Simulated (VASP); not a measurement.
# InSe in VASP: single point with PBE+D3(BJ)

Aim: the single point of InSe with PBE+D3(BJ).

Program: VASP 6.6.1. These are calculated values, not measurements. Logs are shortened: lines on timing, memory, paths and dates and some standing lists are left out, and cuts for length are marked.

### 1 The cell of the first run

The cell holds a slab with vacuum, 12 atoms: a = 4.139 Å, b = 6.296 Å, c = 26.489 Å, α = 90.00°, β = 90.00°, γ = 109.19°.

### 2 Single point, PBE+D3(BJ)

INCAR reads:

```
SYSTEM = InSe
  ALGO = Normal
  DIPOL = 0.5 0.5 0.500
  EDIFF = 1E-6
  ENCUT = 520
  GGA = PE
  IDIPOL = 3
  ISIF = 2
  ISMEAR = 0
  ISYM = 0
  IVDW = 12
  KPAR = 4
  LASPH = .TRUE.
  LCHARG = .FALSE.
  LDIPOL = .TRUE.
  LREAL = .FALSE.
  LWAVE = .FALSE.
  NBANDS = 69
  NELM = 60
  PREC = Accurate
  SIGMA = 0.05
```

KPOINTS reads:

```
k-points
0
G
  9 6 1
  0 0 0
```

POSCAR reads:

```
InSe
1.0
    4.1385277464      0.0000000000      0.0000000000
   -2.0692638732      5.9466405025      0.0000000000
    0.0000000000      0.0000000000     26.4888837055
Se In
6 6
Direct
    0.4224681497      0.8448901353      0.2782954011
    0.8391599799      0.6782649635      0.3978567922
    0.5651346899      0.1302608081      0.4414068047
    0.9715398005      0.9430843502      0.5586002828
    0.6975154234      0.3950880183      0.6021398307
    0.1142063747      0.2284605667      0.7217006793
    0.0124100077      0.0247711682      0.3303744405
    0.2503199864      0.5005801872      0.3453926013
    0.1501920266      0.3003815905      0.4959786923
    0.3864864152      0.7729715846      0.5040285750
    0.2863534231      0.5727686995      0.6546038451
    0.5242630917      0.0485766656      0.6696220551
```

Potentials or basis: VASP PAW PBE potentials, release 64 (Se, In_d).

The run is started by

```
$ cat potpaw_PBE.64/Se/POTCAR potpaw_PBE.64/In_d/POTCAR > POTCAR
$ mpirun -np 4 vasp_std > vasp.out
```

OUTCAR:

```text
SYSTEM = InSe
   EDIFF = 1E-6
   ENCUT = 520
   GGA = PE
   ISIF = 2
   ISMEAR = 0
   ISYM = 0
   IVDW = 12
   LASPH = .TRUE.
   LREAL = .FALSE.
   NELM = 60
   PREC = Accurate
 IVDW          = 12

 ion  position               nearest neighbor table
   1  0.422  0.845  0.278-   7 2.71   7 2.71   8 2.71
   2  0.839  0.678  0.398-   8 2.71   8 2.71   7 2.73
   3  0.565  0.130  0.441-  10 2.70   9 2.72   9 2.72
   4  0.972  0.943  0.559-   9 2.70  10 2.72  10 2.72
   5  0.698  0.395  0.602-  11 2.71  11 2.71  12 2.73
   6  0.114  0.228  0.722-  12 2.71  12 2.71  11 2.71
   7  0.012  0.025  0.330-   1 2.71   1 2.71   2 2.73   8 2.86   8 3.76   8 3.76
   8  0.250  0.501  0.345-   2 2.71   2 2.71   1 2.71   7 2.86   7 3.76   7 3.76
   9  0.150  0.300  0.496-   4 2.70   3 2.72   3 2.72  10 2.82  10 3.76  10 3.76
  10  0.386  0.773  0.504-   3 2.70   4 2.72   4 2.72   9 2.82   9 3.76   9 3.76
  11  0.286  0.573  0.655-   5 2.71   5 2.71   6 2.71  12 2.86  12 3.76  12 3.76
  12  0.524  0.049  0.670-   6 2.71   6 2.71   5 2.73  11 2.86  11 3.76  11 3.76

IMPORTANT INFORMATION: All symmetrisations will be switched off!
NOSYMM: (Re-)initialisation of all symmetry stuff for point group C_1.

----------------------------------------------------------------------------------------

                                     Primitive cell

  volume of cell :     651.9003

  direct lattice vectors                    reciprocal lattice vectors
     4.138527746  0.000000000  0.000000000     0.241631822  0.084081087  0.000000000
    -2.069263873  5.946640503  0.000000000     0.000000000  0.168162175  0.000000000
     0.000000000  0.000000000 26.488883706     0.000000000  0.000000000  0.037751685

  length of vectors
     4.138527746  6.296378820 26.488883706     0.255842855  0.168162175  0.037751685

  position of ions in fractional coordinates (direct lattice)
     0.422468150  0.844890135  0.278295401
     0.839159980  0.678264963  0.397856792
     0.565134690  0.130260808  0.441406805
     0.971539800  0.943084350  0.558600283
     0.697515423  0.395088018  0.602139831
     0.114206375  0.228460567  0.721700679
     0.012410008  0.024771168  0.330374441
     0.250319986  0.500580187  0.345392601
     0.150192027  0.300381591  0.495978692
     0.386486415  0.772971585  0.504028575
     0.286353423  0.572768700  0.654603845
     0.524263092  0.048576666  0.669622055

  ion indices of the primitive-cell ions
   primitive index   ion index
                 1           1
                 2           2
                 3           3
                 4           4
                 5           5
                 6           6
                 7           7
                 8           8
                 9           9
                10          10
                11          11
                12          12

----------------------------------------------------------------------------------------

 KPOINTS: k-points

Automatic generation of k-mesh.
 Grid dimensions read from file:
 generate k-points for:    9    6    1

 Generating k-lattice:

  Cartesian coordinates                     Fractional coordinates (reciprocal lattice)
     0.026847980  0.009342343  0.000000000     0.111111111 -0.000000000  0.000000000
     0.000000000  0.028027029  0.000000000     0.000000000  0.166666667  0.000000000
     0.000000000  0.000000000  0.037751685     0.000000000  0.000000000  1.000000000

  Length of vectors
     0.028426984  0.028027029  0.037751685

  Shift w.r.t. Gamma in fractional coordinates (k-lattice)
     0.000000000  0.000000000  0.000000000

 -----------------------------------------------------------------------------
|                                                                             |
|           W    W    AA    RRRRR   N    N  II  N    N   GGGG   !!!           |
|           W    W   A  A   R    R  NN   N  II  NN   N  G    G  !!!           |
|           W    W  A    A  R    R  N N  N  II  N N  N  G       !!!           |
|           W WW W  AAAAAA  RRRRR   N  N N  II  N  N N  G  GGG   !            |
|           WW  WW  A    A  R   R   N   NN  II  N   NN  G    G                |
|           W    W  A    A  R    R  N    N  II  N    N   GGGG   !!!           |
|                                                                             |
|     Your reciprocal lattice and k-lattice belong to different lattice       |
|     classes:                                                                |
|                                                                             |
|        The reciprocal lattice is base centered orthorhombic,                |
|        whereas your k-lattice is simple monoclinic.                         |
|                                                                             |
|     Results are often still useful ...                                      |
|                                                                             |
 -----------------------------------------------------------------------------

 WARNING: IBZKPT: internal override: KBLOWUP is changed to .FALSE.
      ... skipping the blow-up phase ...

 Subroutine IBZKPT returns following result:
 ===========================================

 Found     28 irreducible k-points:

 Following reciprocal coordinates:
            Coordinates               Weight
  0.000000  0.000000  0.000000      1.000000
  0.111111 -0.000000  0.000000      2.000000
  0.222222 -0.000000  0.000000      2.000000
  0.333333 -0.000000  0.000000      2.000000
  0.444444 -0.000000  0.000000      2.000000
  0.000000  0.166667  0.000000      2.000000
[... 16 lines left out ...]
 -0.111111  0.333333  0.000000      2.000000
  0.000000  0.500000  0.000000      1.000000
 [... further k-points ...]
   k-points           NKPTS =     28   k-points in BZ     NKDIM =     28   number of bands    NBANDS=     69
   number of dos      NEDOS =    301   number of ions     NIONS =     12
   total plane-waves  NPLWV = 307200
   dimension x,y,z NGX =    32 NGY =   48 NGZ =  200
   dimension x,y,z NGXF=    64 NGYF=   96 NGZF=  400
   ions per type =               6   6
   NGX,Y,Z   is equivalent  to a cutoff of  12.85, 12.67, 12.55 a.u.
   NGXF,Y,Z  is equivalent  to a cutoff of  25.71, 25.35, 25.10 a.u.
 SYSTEM =  InSe
   PREC   = accura    normal or accurate (medium, high low for compatibility)
   ISTART =      0    job   : 0-new  1-cont  2-samecut
   ICHARG =      2    charge: 1-file 2-atom 10-const
   ISPIN  =      1    spin polarized calculation?
   LNONCOLLINEAR =      F non collinear calculations
   LSORBIT =      F    spin-orbit coupling
   LASPH  =      T    aspherical Exc in radial PAW
   ENCUT  =  520.0 eV  38.22 Ry    6.18 a.u.   7.69 11.71 49.25*2*pi/ulx,y,z
   NELM   =     60;   NELMIN=  2; NELMDL= -5     # of ELM steps
   EDIFF  = 0.1E-05   stopping-criterion for ELM
   LREAL  =      F    real-space projection
   EDIFFG = 0.1E-04   stopping-criterion for IOM
   NSW    =      0    number of steps for IOM
   IBRION =     -1    ionic relax: 0-MD 1-quasi-New 2-CG
   NFREE  =      0    steps in history (QN), initial steepest desc. (CG)
   ISIF   =      2    stress and relaxation
   ISYM   =      0    0-nonsym 1-usesym 2-fastsym
   POTIM  = 0.5000    time-step for ionic-motion
   TEBEG  =    0.0;   TEEND  =   0.0 temperature during run
   PSTRESS=    0.0 pullay stress
   NELECT =     114.0000    total number of electrons
   NUPDOWN=      -1.0000    fix difference up-down
   EMIN   =  10.00;   EMAX   =-10.00  energy-range for DOS
   EFERMI =   0.00;   METHOD = LEGACY
   ISMEAR =     0;   SIGMA  =   0.05  broadening in eV -4-tet -1-fermi 0-gaus
   EFERMI_NEDOS =   21; number of points for ismear=-14 and -15
   IALGO  =     38    algorithm
   IMIX   =      4    mixing-type and parameters
     AMIX     =   0.40;   BMIX     =  1.00
     AMIX_MAG =   1.60;   BMIX_MAG =  1.00
  volume/ion in A,a.u.               =      54.33       366.60
  Fermi-wavevector in a.u.,A,eV,Ry     =   0.915481  1.730008 11.403119  0.838106
  Thomas-Fermi vector in A             =   2.040227
   LORBIT       =      0    0 simple, 1 ext, 2 COOP (PROOUT), +10 PAW based schemes
   GGA     = PE    functional components
   LHFCALC =     F    Hartree Fock is set to
   AEXX    =    0.0000 exact exchange contribution
   IVDW    =    12    specifies the selected vdW correction
   LEPSILON=     F    determine dielectric tensor
   LRPA    =     F    only Hartree local field effects (RPA)
 non-spin polarized calculation
 Gauss-broadening in eV      SIGMA  =   0.05
  energy-cutoff  :      520.00
  volume of cell :      651.90
 maximum number of plane-waves:     17600
   NGX = 15   NGY = 23   NGZ = 99

 dipolmoment           0.000000      0.000000      0.000000 electrons x Angstroem

 number of electron     114.0000013 magnetization

 dipolmoment           0.000000      0.000000     -0.000004 electrons x Angstroem

 Free energy of the ion-electron system (eV)
  ---------------------------------------------------
  ext. energy  EPLUGINS =         0.00000000
  ---------------------------------------------------
  free energy    TOTEN  =       -41.99515181 eV

  energy without entropy =      -41.99515181  energy(sigma->0) =      -41.99515181

 E-fermi :  -0.3308     XC(G=0):  -5.1493

 val. band max:       -0.5586159106   @ k =   0.0000   0.3333   0.0000
 cond. band min:       0.7543082059   @ k =   0.0000   0.3333   0.0000
 fundamental gap:      1.3129241166
 Fermi energy:        -0.3308151297

 k-point     1 :       0.0000    0.0000    0.0000
  band No.  band energies     occupation
      1     -14.9280      2.00000
      2     -14.9276      2.00000
      3     -14.8965      2.00000
      4     -14.8177      2.00000
      5     -14.8174      2.00000
      6     -14.8143      2.00000
[... 1717 lines left out ...]
     68       3.9170      0.00000
     69       3.9434      0.00000

 [... further k-points ...]

------------------------ aborting loop because EDIFF is reached ----------------------------------------

 vacuum level on the upper side and lower side of the slab       (xc-potential included)        -0.128        -0.128

 Edisp (eV)   -3.25430

 E8    (eV) :    -1.5325

  FORCE on cell =-STRESS in cart. coord.  units (eV):
  Direction    XX          YY          ZZ          XY          YZ          ZX
  --------------------------------------------------------------------------------------
  -------------------------------------------------------------------------------------
  Total      -1.51308    -3.92132    -0.01176     0.00106     0.00746    -0.00007
  in kB      -3.71870    -9.63743    -0.02891     0.00262     0.01833    -0.00017
  external pressure =       -4.46 kB  Pullay stress =        0.00 kB

 VOLUME and BASIS-vectors are now :
 -----------------------------------------------------------------------------
  energy-cutoff  :      520.00
  volume of cell :      651.90
      direct lattice vectors                 reciprocal lattice vectors
     4.138527746  0.000000000  0.000000000     0.241631822  0.084081087  0.000000000
    -2.069263873  5.946640503  0.000000000     0.000000000  0.168162175  0.000000000
     0.000000000  0.000000000 26.488883706     0.000000000  0.000000000  0.037751685

 POSITION                                       TOTAL-FORCE (eV/Angst)
 -----------------------------------------------------------------------------------
      0.00010      5.02426      7.37173         0.000029     -0.005195      0.000029
      2.06938      4.03340     10.53878         0.000112     -0.003386      0.007298
      2.06928      0.77461     11.69237        -0.000053      0.006385     -0.009126
      2.06925      5.60818     14.79670        -0.000019     -0.006172      0.009055
      2.06915      2.34945     15.95001         0.000064      0.003379     -0.007222
     -0.00010      1.35857     19.11705         0.000003      0.005155      0.000045
      0.00010      0.14731      8.75125        -0.000439      0.009553     -0.006550
      0.00012      2.97677      9.14906         0.000184     -0.005105     -0.004764
      0.00001      1.78626     13.13792         0.000047      0.016747     -0.006884
      0.00000      4.59658     13.35115        -0.000236     -0.017403      0.006539
     -0.00013      3.40605     17.33973         0.000182      0.005545      0.005004
      2.06916      0.28887     17.73754         0.000126     -0.009504      0.006576
 -----------------------------------------------------------------------------------
    total drift:                               -0.000680     -0.000231      0.000010

  FREE ENERGIE OF THE ION-ELECTRON SYSTEM (eV)
  ---------------------------------------------------
  free  energy   TOTEN  =       -45.2494560577 eV

  energy  without entropy=      -45.2494560577  energy(sigma->0) =      -45.24945606

 vacuum level on the upper side and lower side of the slab         4.812         4.812
```

It took 9 min on 4 MPI ranks of Intel Xeon Platinum 8488C (Sapphire Rapids), shared host; peak memory 1.2 GiB.

Results:

```
Free energy                : -45.2495 eV
Largest force              : 0.019 eV/Å
Band gap on the k mesh     : 1.31 eV
Dispersion energy per atom : -0.271 eV
```

Forces in eV/Å, atoms in the order of the input:
```
Se   0.000 -0.005  0.000
Se   0.000 -0.003  0.007
Se   0.000  0.006 -0.009
Se   0.000 -0.006  0.009
Se   0.000  0.003 -0.007
Se   0.000  0.005  0.000
In   0.000  0.010 -0.007
In   0.000 -0.005 -0.005
In   0.000  0.017 -0.007
In   0.000 -0.017  0.007
In   0.000  0.006  0.005
In   0.000 -0.010  0.007
```

Caveat: spin-orbit coupling is left out, which moves the levels of the heavy elements.
